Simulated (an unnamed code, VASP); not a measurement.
# MgO in VASP and in the unnamed code

INCAR

```
  PREC = Accurate
  ENCUT = 600
  EDIFF = 1E-6
  ISMEAR = 0
  SIGMA = 0.05
  LREAL = F
  LASPH = T
  NELM = 200
  ALGO = Normal
  ISIF = 2
  LWAVE = F
  LCHARG = F
  MAGMOM = 0 0 0 0 0 0 0 0 0 0 0 0
  LORBIT = 11
  LSORBIT = T
  GGA_COMPAT = F
  LORBMOM = T
  GGA = PS
  NBANDS = 30
```

The input KPOINTS:

```
Automatic mesh
0
Gamma
  9 9 6
```

POSCAR

```
MgO
1.0
    3.3034677759      0.0000000000      0.0000000000
   -1.6517338880      2.8608870145      0.0000000000
    0.0000000000      0.0000000000      5.0193881071
Mg O
2 2
Direct
    0.3522085981      0.7044171963      0.0036583441
    0.6477914019      0.2955828037      0.5036583441
    0.3158227165      0.6316454330      0.4009416559
    0.6841772835      0.3683545670      0.9009416559
```

Input for the unnamed code:

```yaml
crystal:
  lattice:
    - [3.3034677759, 0.0, 0.0]
    - [-1.651733888, 2.8608870145, 0.0]
    - [0.0, 0.0, 5.0193881071]
  atoms:
    - { symbol: Mg, position: [0.3522085981, 0.7044171963, 0.0036583441] }
    - { symbol: Mg, position: [0.6477914019, 0.2955828037, 0.5036583441] }
    - { symbol: O, position: [0.3158227165, 0.631645433, 0.4009416559] }
    - { symbol: O, position: [0.6841772835, 0.368354567, 0.9009416559] }
basis:
  ecutwfc: 520.0
kpoints:
  mp_grid: { grid: [9, 9, 6] }
hamiltonian:
  xc: pbesol
  pseudopotentials: { kind: paw_fr, paw: { folder: soft_1 } }
scf:
  occupations: { method: gaussian, width: 0.05 }
output:
  forces: true
  eigenvalues: true
  stress: true
magnetization:
  noncollinear: true
  spin_orbit: true
```

Alike in both runs: task single point; functional PBEsol; k mesh 9 × 9 × 6; occupations gaussian, width 0.05 eV; non-collinear spin, spin-orbit coupling.

|  | VASP | unnamed code |
| --- | --- | --- |
| version | VASP 6.6.1 | unnamed code |
| potentials or method | VASP PAW PBE potentials, release 64 (Mg, O) | scalar-relativistic, plane waves, PAW |
| plane-wave cutoff (eV) | 600 | 520 |
| valence electrons in the cell | 16 | 32 |

|  | VASP | unnamed code | unnamed code less VASP |
| --- | --- | --- | --- |
| pressure (GPa) | -0.7 | -0.2 | +0.53 |
| traceless stress, the component that is largest in VASP (GPa) | -0.47 | -0.45 | +0.019 |
| rms of the force components (eV/Å) | 0.184 | 0.182 | -0.0022 |

VASP's potentials were made for PBE, not for PBEsol, and the unnamed code warns of the same on its side. Atom by atom the forces differ by 0.002 eV/Å (rms over components). The functional is the same, so the differences come from potentials, cutoffs and numerics. VASP's potentials hold 16 valence electrons a cell and the unnamed code's 32, so a difference there can come from the potentials and not from the codes.

Run times:

|  | VASP | unnamed code |
| --- | --- | --- |
| wall time | not given | 48 s |
| run on | 1 core | 1 thread |
| processor | virtual AMD Turin | Intel Xeon Platinum 8259CL (Skylake/Cascade Lake) |
| launch command | `mpirun -np 1 vasp_ncl > vasp.out` | `dft run input.yaml --threads 1 --pin off --max-ram 2048MiB --backend cpu --events-out ev --progress --plain --runs-dir out` |

Each run was timed once on a shared host, so it is rough. A time includes anything else that the run computed. The unnamed code was a development build.
